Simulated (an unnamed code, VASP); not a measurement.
Two plane-wave programs on Be2Pd

The input INCAR:

```
SYSTEM = Be2Pd
PREC = Accurate ; ENCUT = 520
EDIFF = 1E-7 ; ISMEAR = 0
SIGMA = 0.1 ; LREAL = .FALSE.
LASPH = .TRUE. ; NELM = 60
ALGO = Normal ; ISIF = 2
LWAVE = .FALSE. ; LCHARG = .TRUE.
GGA = PE ; LELF = .TRUE.
LVHAR = .TRUE. ; NBANDS = 23
```

File KPOINTS:

```
Automatic mesh
0
G
  6 6 6
  0 0 0
```

Contents of POSCAR:

```
Be2Pd
1.0
   -2.6164420916      2.6164420916      2.1779294247
    2.6164420916     -2.6164420916      2.1779294247
    2.6164420916      2.6164420916     -2.1779294247
Be Pd
4 2
Direct
    0.6670000000      0.1670000000      0.8340000000
    0.1670000000      0.3330000000      0.5000000000
    0.3330000000      0.8330000000      0.1660000000
    0.8330000000      0.6670000000      0.5000000000
    0.2500000000      0.2500000000      0.0000000000
    0.7500000000      0.7500000000      0.0000000000
```

Input for the unnamed code:

```yaml
crystal:
  lattice:
    - [-2.6164420916, 2.6164420916, 2.1779294247]
    - [2.6164420916, -2.6164420916, 2.1779294247]
    - [2.6164420916, 2.6164420916, -2.1779294247]
  atoms:
    - { symbol: Be, position: [0.667, 0.167, 0.834] }
    - { symbol: Be, position: [0.167, 0.333, 0.5] }
    - { symbol: Be, position: [0.333, 0.833, 0.166] }
    - { symbol: Be, position: [0.833, 0.667, 0.5] }
    - { symbol: Pd, position: [0.25, 0.25, 0.0] }
    - { symbol: Pd, position: [0.75, 0.75, 0.0] }
basis:
  ecutwfc: 420
kpoints:
  mp_grid: { grid: [6, 6, 6] }
hamiltonian:
  xc: pbe
scf:
  occupations: { method: gaussian, width: 0.1 }
  lower_state_search: "off"
output:
  forces: true
  stress: true
  eigenvalues: true
```

Alike in both runs: task single point; functional PBE; k mesh 6 × 6 × 6; occupations gaussian, width 0.1 eV; no spin polarisation.

|  | VASP | unnamed code |
| --- | --- | --- |
| version | VASP 6.6.1 | unnamed code |
| potentials or method | VASP PAW PBE potentials, release 64 (Be, Pd) | scalar-relativistic, plane waves, PAW |
| plane-wave cutoff (eV) | 520 | 420 |
| valence electrons in the cell | 28 | 44 |

The unnamed code gave:

* gap on the k mesh at the Fermi level (eV): none
* rms of the force components (eV/Å): 0.289

Question: What did VASP give for the same quantities?

Answer: gap on the k mesh at the Fermi level (eV): none; rms of the force components (eV/Å): 0.295.

Atom by atom the forces differ by 0.006 eV/Å (rms over components). A gap of «none» marks a metal or a gap that the smearing closes. VASP's potentials hold 28 valence electrons a cell and the unnamed code's 44, so a difference there can come from the potentials and not from the codes.

Run times:

|  | unnamed code | VASP |
| --- | --- | --- |
| wall time | 1.4 s | not given |
| run on | 1 thread | 1 core |
| processor | Intel Xeon 6975P-C (Granite Rapids) | AMD EPYC 7R43 (Zen 3) |
| launch command | `dft run input.yaml --threads 1 --pin off --max-ram 2560MiB --backend cpu --events-out ev --progress --plain --runs-dir out` | `mpirun -np 1 vasp_std > vasp.out` |

Each time is that of a single run on a host shared with other jobs, which can slow it. A time includes anything else that the run computed. The unnamed code was a development build. These times show the scale of the cost.
